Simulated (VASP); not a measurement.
# PbCl (I4/mmm) in VASP: further runs

The runs below take PbCl through single point, with r2SCAN, RPBE.

All numbers are computed with VASP 6.6.1; they aren't measurements. Logs are shortened: lines on timing, memory, paths and dates and some standing lists are left out, and cuts for length are marked.

## 1. The cell of the first run

Symmetry: I4/mmm, No. 139, tetragonal system. Conventional cell: a = 4.648 Å, b = 4.648 Å, c = 11.314 Å, α = 90.00°, β = 90.00°, γ = 90.00°. Pb (site symmetry 4mm) has 5 Cl at 2.45 to 3.33 Å and 1 Pb at 2.69 Å within 3.4 Å. Within 3.4 Å of Cl (site symmetry 4mm) lie 5 Pb at 2.45 to 3.33 Å.

## 2. Single point, r2SCAN

Contents of POSCAR:

```
PbCl
1.0
    0.0000000000      4.6475290000      0.0000000000
    4.6475290000      0.0000000000      0.0000000000
    2.3237650000      2.3237650000     -5.6572340000
Pb Cl
2 2
Direct
    0.1190000000      0.1190000000      0.7620000000
    0.8810000000      0.8810000000      0.2380000000
    0.3356000000      0.3356000000      0.3288000000
    0.6644000000      0.6644000000      0.6712000000
```

Contents of INCAR.step1:

```
SYSTEM = PbCl
PREC     = Accurate       ! precision mode
ENCUT    = 550            ! plane-wave cutoff, eV
ISMEAR   = -1             ! smearing method
SIGMA    = 0.0191         ! smearing width, eV
LREAL    = .False.        ! projectors in reciprocal space
LASPH    = .True.         ! aspherical terms in the spheres
NELM     = 120            ! most SCF steps
NBANDS   = 29             ! bands
GGA      = PE             ! functional
ALGO     = Normal         ! electronic algorithm
EDIFF    = 1E-5           ! SCF threshold, eV
LWAVE    = .True.         ! write WAVECAR
LCHARG   = .False.        ! write CHGCAR
GGA_COMPAT= .False.
```

Contents of INCAR.step2:

```
SYSTEM = PbCl
PREC     = Accurate       ! precision mode
ENCUT    = 550            ! plane-wave cutoff, eV
EDIFF    = 1E-6           ! SCF threshold, eV
ISMEAR   = -1             ! smearing method
SIGMA    = 0.0191         ! smearing width, eV
LREAL    = .False.        ! projectors in reciprocal space
LASPH    = .True.         ! aspherical terms in the spheres
NELM     = 120            ! most SCF steps
ALGO     = Normal         ! electronic algorithm
ISIF     = 2              ! what is computed and relaxed
LWAVE    = .False.        ! write WAVECAR
LCHARG   = .False.        ! write CHGCAR
METAGGA  = R2SCAN         ! meta-GGA
LMIXTAU  = .True.       
NBANDS   = 29             ! bands
ISTART   = 1            
GGA_COMPAT= .False.
```

Contents of KPOINTS:

```
Automatic mesh
0
Gamma
  4 4 4
  0 0 0
```

Potentials or basis: VASP PAW PBE potentials, release 64 (Pb_d, Cl).

The run is started by

```sh
$ cat potpaw_PBE.64/Pb_d/POTCAR potpaw_PBE.64/Cl/POTCAR > POTCAR
$ cp INCAR.step1 INCAR
$ mpirun -np 1 vasp_std > vasp.out
$ cp INCAR.step2 INCAR
$ mpirun -np 1 vasp_std > vasp.out
```

OUTCAR:

```text
SYSTEM = PbCl
   PREC = Accurate
   ENCUT = 550
   EDIFF = 1E-6
   ISMEAR = -1
   LREAL = .False.
   LASPH = .True.
   NELM = 120
   ISIF = 2
   METAGGA = R2SCAN
   ISTART = 1

 ion  position               nearest neighbor table
   1  0.119  0.119  0.762-   3 2.45   2 2.69   4 3.33   4 3.33   4 3.33   4 3.33
   2  0.881  0.881  0.238-   4 2.45   1 2.69   3 3.33   3 3.33   3 3.33   3 3.33
   3  0.336  0.336  0.329-   1 2.45   2 3.33   2 3.33   2 3.33   2 3.33
   4  0.664  0.664  0.671-   2 2.45   1 3.33   1 3.33   1 3.33   1 3.33

  LATTYP: Found a body centered tetragonal cell.
 ALAT       =     4.6475290000
 C/A-ratio  =     2.4345126195

  Lattice vectors:

 A1 = (  -2.3237650000,   2.3237640000,   5.6572340000)
 A2 = (   2.3237640000,  -2.3237650000,   5.6572340000)
 A3 = (   2.3237650000,   2.3237650000,  -5.6572340000)

Analysis of symmetry for initial positions (statically):
=====================================================================
 Subroutine PRICEL returns:
 Original cell was already a primitive cell.

 Routine SETGRP: Setting up the symmetry group for a
 body centered tetragonal supercell.

 Subroutine GETGRP returns: Found 16 space group operations
 (whereof 16 operations were pure point group operations)
 out of a pool of 16 trial point group operations.

The static configuration has the point symmetry D_4h.

Analysis of symmetry for dynamics (positions and initial velocities):
=====================================================================
 Subroutine PRICEL returns:
 Original cell was already a primitive cell.

 Routine SETGRP: Setting up the symmetry group for a
 body centered tetragonal supercell.

 Subroutine GETGRP returns: Found 16 space group operations
 (whereof 16 operations were pure point group operations)
 out of a pool of 16 trial point group operations.

The dynamic configuration has the point symmetry D_4h.

 Subroutine INISYM returns: Found 16 space group operations
 (whereof 16 operations are pure point group operations),
 and found     1 'primitive' translations

----------------------------------------------------------------------------------------

                                     Primitive cell

  volume of cell :     122.1936

  direct lattice vectors                    reciprocal lattice vectors
     0.000000000  4.647529000  0.000000000     0.000000000  0.215168103  0.088382433
     4.647529000  0.000000000  0.000000000     0.215168103  0.000000000  0.088382433
     2.323765000  2.323765000 -5.657234000     0.000000000  0.000000000 -0.176764829

  length of vectors
     4.647529000  4.647529000  6.542481493     0.232612913  0.232612913  0.176764829

  position of ions in fractional coordinates (direct lattice)
     0.119000000  0.119000000  0.762000000
     0.881000000  0.881000000  0.238000000
     0.335600000  0.335600000  0.328800000
     0.664400000  0.664400000  0.671200000

  ion indices of the primitive-cell ions
   primitive index   ion index
                 1           1
                 2           2
                 3           3
                 4           4

----------------------------------------------------------------------------------------

 KPOINTS: Automatic mesh

Automatic generation of k-mesh.
 Grid dimensions read from file:
 generate k-points for:    4    4    4

 Generating k-lattice:

  Cartesian coordinates                     Fractional coordinates (reciprocal lattice)
     0.000000000  0.053792026  0.022095608     0.250000000  0.000000000 -0.000000000
     0.053792026  0.000000000  0.022095608     0.000000000  0.250000000 -0.000000000
     0.000000000  0.000000000 -0.044191207     0.000000000  0.000000000  0.250000000

  Length of vectors
     0.058153228  0.058153228  0.044191207

  Shift w.r.t. Gamma in fractional coordinates (k-lattice)
     0.000000000  0.000000000  0.000000000

 Subroutine IBZKPT returns following result:
 ===========================================

 Found     13 irreducible k-points:

 Following reciprocal coordinates:
            Coordinates               Weight
  0.000000  0.000000  0.000000      1.000000
  0.250000  0.000000  0.000000      8.000000
  0.500000  0.000000  0.000000      4.000000
  0.250000  0.250000  0.000000      8.000000
  0.500000  0.250000 -0.000000     16.000000
 -0.250000  0.250000  0.000000      4.000000
  0.500000  0.500000  0.000000      2.000000
  0.000000  0.000000  0.250000      2.000000
  0.500000  0.000000  0.250000      4.000000
 -0.250000  0.000000  0.250000      8.000000
  0.500000  0.500000  0.250000      2.000000
 -0.250000 -0.250000  0.250000      4.000000
  0.000000  0.000000  0.500000      1.000000
   k-points           NKPTS =     13   k-points in BZ     NKDIM =     13   number of bands    NBANDS=     29
   number of dos      NEDOS =    301   number of ions     NIONS =      4
   total plane-waves  NPLWV =  64800
   dimension x,y,z NGX =    36 NGY =   36 NGZ =   50
   dimension x,y,z NGXF=    72 NGYF=   72 NGZF=  100
   ions per type =               2   2
   NGX,Y,Z   is equivalent  to a cutoff of  12.88, 12.88, 12.71 a.u.
   NGXF,Y,Z  is equivalent  to a cutoff of  25.75, 25.75, 25.41 a.u.
 SYSTEM =  PbCl
   PREC   = accura    normal or accurate (medium, high low for compatibility)
   ISTART =      1    job   : 0-new  1-cont  2-samecut
   ICHARG =      0    charge: 1-file 2-atom 10-const
   ISPIN  =      1    spin polarized calculation?
   LNONCOLLINEAR =      F non collinear calculations
   LSORBIT =      F    spin-orbit coupling
   LASPH  =      T    aspherical Exc in radial PAW
   ENCUT  =  550.0 eV  40.42 Ry    6.36 a.u.   8.89  8.89 12.51*2*pi/ulx,y,z
   NELM   =    120;   NELMIN=  2; NELMDL=  0     # of ELM steps
   EDIFF  = 0.1E-05   stopping-criterion for ELM
   LREAL  =      F    real-space projection
   EDIFFG = 0.1E-04   stopping-criterion for IOM
   NSW    =      0    number of steps for IOM
   IBRION =     -1    ionic relax: 0-MD 1-quasi-New 2-CG
   NFREE  =      0    steps in history (QN), initial steepest desc. (CG)
   ISIF   =      2    stress and relaxation
   ISYM   =      2    0-nonsym 1-usesym 2-fastsym
   POTIM  = 0.5000    time-step for ionic-motion
   TEBEG  =    0.0;   TEEND  =   0.0 temperature during run
   PSTRESS=    0.0 pullay stress
   NELECT =      42.0000    total number of electrons
   NUPDOWN=      -1.0000    fix difference up-down
   EMIN   =  10.00;   EMAX   =-10.00  energy-range for DOS
   EFERMI =   0.00;   METHOD = LEGACY
   ISMEAR =    -1;   SIGMA  =   0.02  broadening in eV -4-tet -1-fermi 0-gaus
   EFERMI_NEDOS =   21; number of points for ismear=-14 and -15
   IALGO  =     38    algorithm
   IMIX   =      4    mixing-type and parameters
     AMIX     =   0.40;   BMIX     =  1.00
     AMIX_MAG =   1.60;   BMIX_MAG =  1.00
  volume/ion in A,a.u.               =      30.55       206.15
  Fermi-wavevector in a.u.,A,eV,Ry     =   1.146767  2.167075 17.892672  1.315074
  Thomas-Fermi vector in A             =   2.283450
   LORBIT       =      0    0 simple, 1 ext, 2 COOP (PROOUT), +10 PAW based schemes
   METAGGA = R2SCAN    functional components
   LHFCALC =     F    Hartree Fock is set to
   AEXX    =    0.0000 exact exchange contribution
   IVDW    =     0    specifies the selected vdW correction
   LEPSILON=     F    determine dielectric tensor
   LRPA    =     F    only Hartree local field effects (RPA)
 non-spin polarized calculation
  energy-cutoff  :      550.00
  volume of cell :      122.19
 maximum number of plane-waves:      3616
   NGX = 17   NGY = 17   NGZ = 25

 number of electron      41.9999999 magnetization

 Free energy of the ion-electron system (eV)
  ---------------------------------------------------
  ext. energy  EPLUGINS =         0.00000000
  ---------------------------------------------------
  free energy    TOTEN  =      -125.53202166 eV

  energy without entropy =     -125.52893905  energy(sigma->0) =     -125.53048036

 E-fermi :   4.9222     XC(G=0):  -9.3392

 val. band max:        4.8977382323   @ k =  -0.2500   0.0000   0.2500
 cond. band min:       5.1250019248   @ k =   0.5000   0.2500  -0.0000
 fundamental gap:      0.2272636925
 Fermi energy:         4.9222328049

 k-point     1 :       0.0000    0.0000    0.0000
  band No.  band energies     occupation
      1     -14.5870      2.00000
      2     -13.8669      2.00000
      3     -13.7845      2.00000
      4     -13.7845      2.00000
      5     -13.5283      2.00000
      6     -13.5181      2.00000
[... 21 lines left out ...]
     28      10.8397      0.00000
     29      11.8929      0.00000

 k-point     2 :       0.2500    0.0000    0.0000
  band No.  band energies     occupation
      1     -14.5990      2.00000
      2     -13.8411      2.00000
      3     -13.7896      2.00000
      4     -13.7868      2.00000
      5     -13.5244      2.00000
      6     -13.5196      2.00000
[... 21 lines left out ...]
     28      11.4661      0.00000
     29      12.0808      0.00000

 k-point     3 :       0.5000    0.0000    0.0000
  band No.  band energies     occupation
      1     -14.6104      2.00000
      2     -13.8348      2.00000
      3     -13.7945      2.00000
      4     -13.7666      2.00000
      5     -13.5216      2.00000
      6     -13.5206      2.00000
[... 21 lines left out ...]
     28      11.9006      0.00000
     29      12.8415      0.00000

 k-point     4 :       0.2500    0.2500    0.0000
  band No.  band energies     occupation
      1     -14.6127      2.00000
      2     -13.8364      2.00000
      3     -13.7977      2.00000
      4     -13.7834      2.00000
      5     -13.5203      2.00000
      6     -13.5083      2.00000
[... 245 lines left out ...]
     28      11.1839      0.00000
     29      13.4462      0.00000

 k-point    12 :      -0.2500   -0.2500    0.2500
  band No.  band energies     occupation
      1     -14.6330      2.00000
      2     -13.8091      2.00000
      3     -13.7965      2.00000
      4     -13.7752      2.00000
      5     -13.5283      2.00000
      6     -13.5222      2.00000
[... 21 lines left out ...]
     28      11.6765      0.00000
     29      12.1559      0.00000

 k-point    13 :       0.0000    0.0000    0.5000
  band No.  band energies     occupation
      1     -14.6523      2.00000
      2     -13.8049      2.00000
      3     -13.8049      2.00000
      4     -13.7327      2.00000
      5     -13.5361      2.00000
      6     -13.5080      2.00000
[... 21 lines left out ...]
     28      11.2191      0.00000
     29      11.8344      0.00000

------------------------ aborting loop because EDIFF is reached ----------------------------------------

  FORCE on cell =-STRESS in cart. coord.  units (eV):
  Direction    XX          YY          ZZ          XY          YZ          ZX
  --------------------------------------------------------------------------------------
  -------------------------------------------------------------------------------------
  Total        0.4022183      0.4022183     16.8461542      0.0000000     -0.0000015     -0.0000015
  in kB        5.2738044      5.2738044    220.8833568      0.0000000     -0.0000195     -0.0000195
  external PRESSURE =      77.1436552 kB  Pullay stress =       0.0000000 kB

 VOLUME and BASIS-vectors are now :
 -----------------------------------------------------------------------------
  energy-cutoff  :      550.00
  volume of cell :      122.19
      direct lattice vectors                 reciprocal lattice vectors
     0.000000000  4.647529000  0.000000000     0.000000000  0.215168103  0.088382433
     4.647529000  0.000000000  0.000000000     0.215168103  0.000000000  0.088382433
     2.323765000  2.323765000 -5.657234000     0.000000000  0.000000000 -0.176764829

 POSITION                                       TOTAL-FORCE (eV/Angst)
 -----------------------------------------------------------------------------------
      2.32376      2.32376     -4.31081        -0.000000     -0.000000      0.397114
      4.64753      4.64753     -1.34642         0.000000      0.000000     -0.397114
      2.32376      2.32376     -1.86010        -0.000000     -0.000000      1.687109
      4.64753      4.64753     -3.79714         0.000000      0.000000     -1.687109
 -----------------------------------------------------------------------------------
    total drift:                                0.000000      0.000000     -0.000000

  FREE ENERGIE OF THE ION-ELECTRON SYSTEM (eV)
  ---------------------------------------------------
  free  energy   TOTEN  =      -125.5320216596 eV

  energy  without entropy=     -125.5289390525  energy(sigma->0) =     -125.53048036
```

It took 3.6 min on 1 thread of Intel Xeon 8481C, shared host; peak memory 0.27 GiB.

What came out:

```yaml
Free_energy: -125.5320 eV
Pressure: 7.7 GPa
Largest_force: 1.687 eV/Å
Band_gap_on_the_k_mesh: zero (bands 21 and 22 overlap by 1.10 eV)
```

Forces in eV/Å, atoms in the order of the input:
```
Pb   0.000  0.000  0.397
Pb   0.000  0.000 -0.397
Cl   0.000  0.000  1.687
Cl   0.000  0.000 -1.687
```

Caveat: the k points lie up to 0.37 Å⁻¹ apart, too coarse for converged energies and pressures of a metal; the PAW data sets were made with another functional, which shifts forces and pressure a little; spin-orbit coupling is left out, which moves the levels of the heavy elements.

## 3. Single point, RPBE

Contents of INCAR:

```
ALGO = Normal
EDIFF = 1E-6
ENCUT = 500
GGA = RP
GGA_COMPAT = False
ISIF = 2
ISMEAR = -1
LASPH = True
LCHARG = True
LELF = True
LREAL = False
LVHAR = True
LWAVE = False
NBANDS = 29
NELM = 120
PREC = Accurate
SIGMA = 0.0191
```

Contents of KPOINTS:

```
k-points
0
Gamma
  4 4 4
```

POSCAR is that of step 2.

Potentials or basis: VASP PAW PBE potentials, release 64 (Pb_d, Cl).

The run is started by

```sh
$ cat potpaw_PBE.64/Pb_d/POTCAR potpaw_PBE.64/Cl/POTCAR > POTCAR
$ mpirun -np 1 vasp_std > vasp.out
```

It took 48 s on 1 thread of Intel Xeon (Emerald Rapids), shared host; peak memory 0.24 GiB.

The run converged. Its results:

```yaml
Free_energy: -9.8815 eV
Pressure: 10.3 GPa
Largest_force: 1.855 eV/Å
Band_gap_on_the_k_mesh: zero (bands 21 and 22 overlap by 1.07 eV)
```

Forces in eV/Å, atoms in the order of the input:
```
Pb   0.000  0.000  0.399
Pb   0.000  0.000 -0.399
Cl   0.000  0.000  1.855
Cl   0.000  0.000 -1.855
```

Stress tensor (GPa, compression positive):
```
 2.74  0.00  0.00
 0.00  2.74  0.00
 0.00  0.00 25.35
```

Levels at points of the mesh, in eV from the Fermi level:
```
           k point  band 18  band 19  band 20  band 21  band 22  band 23  band 24  band 25
(0.00, 0.00, 0.00)    -4.40    -4.40    -2.64     0.45     0.45     1.72     3.62     3.62
(0.50, 0.00, 0.00)    -4.64    -4.58    -3.16    -1.08     0.23     0.73     2.05     2.25
(0.50, 0.50, 0.00)    -4.77    -4.47    -3.07    -0.46     0.63     1.65     1.99     2.88
(0.00, 0.00, 0.50)    -4.26    -4.26    -3.70     0.76     1.49     1.49     2.75     2.75
```

Caveat: the k points lie up to 0.37 Å⁻¹ apart, too coarse for converged energies and pressures of a metal; the PAW data sets were made with another functional, which shifts forces and pressure a little; spin-orbit coupling is left out, which moves the levels of the heavy elements.

The gap in the log of VASP goes by the Fermi energy; the results here count the filled bands.